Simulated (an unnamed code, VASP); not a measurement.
**Al2BAs2: VASP beside the unnamed code**

Contents of INCAR:

```
SYSTEM = Al2BAs2
  PREC = Accurate
  ENCUT = 520
  EDIFF = 1E-6
  ISMEAR = 0
  SIGMA = 0.1
  LREAL = .False.
  LASPH = .True.
  NELM = 60
  ALGO = Normal
  ISIF = 2
  LWAVE = .False.
  LCHARG = .False.
  GGA = PE
  NBANDS = 18
```

File KPOINTS:

```
Automatic mesh
0
Gamma
  6 6 2
  0 0 0
```

POSCAR

```
Al2BAs2
1.0
    3.6400881600      0.0000000000      0.0000000000
    0.0000000000      3.6400881600      0.0000000000
    0.0000000000      0.0000000000      7.5970300700
Al B As
2 1 2
Direct
    0.0000000000      0.0000000000      0.3165290300
    0.0000000000      0.0000000000      0.6834709700
    0.0000000000      0.0000000000      0.5000000000
    0.0000000000      0.0000000000      0.1300181900
    0.0000000000      0.0000000000      0.8699818100
```

Input for the unnamed code:

```yaml
crystal:
  lattice:
    - [3.64008816, 0.0, 0.0]
    - [0.0, 3.64008816, 0.0]
    - [0.0, 0.0, 7.59703007]
  atoms:
    - { symbol: Al, position: [0.0, 0.0, 0.31652903] }
    - { symbol: Al, position: [0.0, 0.0, 0.68347097] }
    - { symbol: B, position: [0.0, 0.0, 0.5] }
    - { symbol: As, position: [0.0, 0.0, 0.13001819] }
    - { symbol: As, position: [0.0, 0.0, 0.86998181] }
basis:
  ecutwfc: 420
kpoints:
  mp_grid: { grid: [6, 6, 2] }
hamiltonian:
  xc: pbe
scf:
  occupations: { method: gaussian, width: 0.1 }
  lower_state_search: "off"
output:
  forces: true
  stress: true
  eigenvalues: true
```

Alike in both runs: task single point; functional PBE; k mesh 6 × 6 × 2; occupations gaussian, width 0.1 eV; no spin polarisation.

|  | VASP | unnamed code |
| --- | --- | --- |
| version | VASP 6.6.1 | unnamed code |
| potentials or method | VASP PAW PBE potentials, release 64 (Al, B, As) | scalar-relativistic, plane waves, PAW |
| plane-wave cutoff (eV) | 520 | 420 |
| valence electrons in the cell | 19 | 39 |

|  | VASP | unnamed code | unnamed code less VASP |
| --- | --- | --- | --- |
| gap on the k mesh at the Fermi level (eV) | none | none | - |
| rms of the force components (eV/Å) | 22.621 | 23.239 | +0.6180 |

Atom by atom the forces differ by 0.619 eV/Å (rms over components). A gap of «none» marks a metal or a gap that the smearing closes. The functional is the same, so the differences come from potentials, cutoffs and numerics. VASP's potentials hold 19 valence electrons a cell and the unnamed code's 39, so a difference there can come from the potentials and not from the codes.

The k mesh is coarse, so the values compare programs but aren't converged.

Cost of the runs:

|  | VASP | unnamed code |
| --- | --- | --- |
| wall time | not given | 9.6 s |
| run on | 1 core | 1 thread |
| processor | Intel Xeon Platinum 8488C (Sapphire Rapids) | AMD EPYC 7571 |
| launch command | `mpirun -np 1 vasp_std > vasp.out` | `dft run input.yaml --threads 1 --pin off --max-ram 2560MiB --backend cpu --events-out ev --progress --plain --runs-dir out` |

Each run was timed once on a shared host, so it is rough. A time includes anything else that the run computed. The unnamed code was a development build.
